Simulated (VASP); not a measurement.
Si:

```
Si
1.0
     4.03519    0.01740    0.01057
    -2.00253    3.48059    0.00487
     0.02591    0.02874    9.76395
Si
8
Cartesian
  0.0161 0.0547 2.4317
  0.0327 0.0218 7.3109
  0.0342 2.3802 5.4265
  1.9871 1.1498 0.5064
  2.0504 1.0803 4.4162
  0.0783 2.4086 9.2912
  -0.0311 2.3430 2.4409
  2.0338 1.1706 7.2784
```

- Program: VASP 6.6.1
- Task: relaxation of cell and atoms
- Functional: PBE
- Potentials or basis: VASP PAW PBE potentials, release 64 (Si)
- Cutoff: 600 eV
- k mesh: 6 × 6 × 2
- Occupations: gaussian, width 0.2 eV
- Spin: no spin polarisation

At the start: pressure -1.8 GPa; volume 17.18 Å³/atom.

Question: How do energy, volume and symmetry change on relaxing?

Answer: Over 65 steps the energy falls by 210.2 meV/atom and the volume is 15.99 Å³/atom (-7.0 %); space group P1 (No. 1, to 0.1 Å) before, Cmcm (No. 63, to 0.1 Å).

Step by step:
| step | energy change (eV) | largest force (eV/Å) | pressure (GPa) | volume (Å³) |
| --- | --- | --- | --- | --- |
| 1 | 0.0000 | 0.7247 | -1.81 | 137.47 |
| 3 | -0.1226 | 0.4645 | 0.83 | 132.83 |
| 5 | -0.1836 | 0.3062 | 0.15 | 133.44 |
| 7 | -0.2748 | 0.8256 | -1.19 | 135.49 |
| 9 | -0.2988 | 0.7024 | -1.06 | 135.11 |
| 11 | -0.4398 | 0.8190 | -1.19 | 134.38 |
| 13 | -0.4855 | 0.7380 | -1.20 | 133.74 |
| 15 | -0.6237 | 0.4694 | -0.16 | 130.51 |
| 17 | -0.7115 | 0.5128 | 0.56 | 128.74 |
| 19 | -0.8090 | 0.4435 | -1.57 | 131.30 |
| 21 | -0.8535 | 0.8777 | -0.38 | 129.75 |
| 23 | -0.9942 | 0.4685 | 1.49 | 127.40 |
| 25 | -1.0395 | 0.7217 | 3.59 | 125.31 |
| 27 | -1.1657 | 0.7186 | 2.42 | 127.03 |
| 29 | -1.3419 | 0.8075 | -0.18 | 130.47 |
| 31 | -1.4600 | 0.2055 | -0.78 | 131.09 |
| 33 | -1.4803 | 0.2117 | 0.28 | 129.78 |
| 35 | -1.5056 | 0.1778 | -0.14 | 130.42 |
| 37 | -1.5199 | 0.2104 | -0.13 | 130.30 |
| 39 | -1.5321 | 0.3960 | 1.92 | 127.20 |
| 41 | -1.5480 | 0.2864 | 0.85 | 128.63 |
| 43 | -1.5661 | 0.2767 | -0.53 | 129.96 |
| 45 | -1.5809 | 0.2526 | -0.32 | 129.65 |
| 47 | -1.5839 | 0.4507 | -0.67 | 129.73 |
| 49 | -1.6322 | 0.2702 | 0.01 | 128.61 |
| 51 | -1.6592 | 0.1984 | 0.04 | 128.34 |
| 53 | -1.6690 | 0.1300 | 0.03 | 128.28 |
| 55 | -1.6746 | 0.0741 | -0.15 | 128.43 |
| 57 | -1.6771 | 0.0759 | -0.01 | 128.14 |
| 59 | -1.6793 | 0.0624 | -0.02 | 128.05 |
| 61 | -1.6805 | 0.0452 | 0.12 | 127.81 |
| 63 | -1.6811 | 0.0295 | -0.08 | 128.04 |
| 65 | -1.6814 | 0.0186 | 0.01 | 127.88 |

Final structure:
```
Si
1.0
     3.64233   -0.19416    0.00672
    -2.09397    3.49776    0.00828
    -0.02239   -0.03709   10.36844
Si
8
Direct
  0.99960 0.99945 0.31140
  0.00074 0.00109 0.81191
  0.42085 0.71119 0.56219
  0.57896 0.28924 0.06167
  0.70957 0.35414 0.43757
  0.28925 0.64504 0.93727
  0.28571 0.64140 0.18871
  0.71532 0.35843 0.68928
```

The PBE cell relaxation behind this (8 atoms in its input) took 46 min (wall time) on one MPI rank of AMD EPYC 9R45 (Zen 5). Command: `mpirun -np 1 vasp_std > vasp.out`. The host was shared with other jobs.
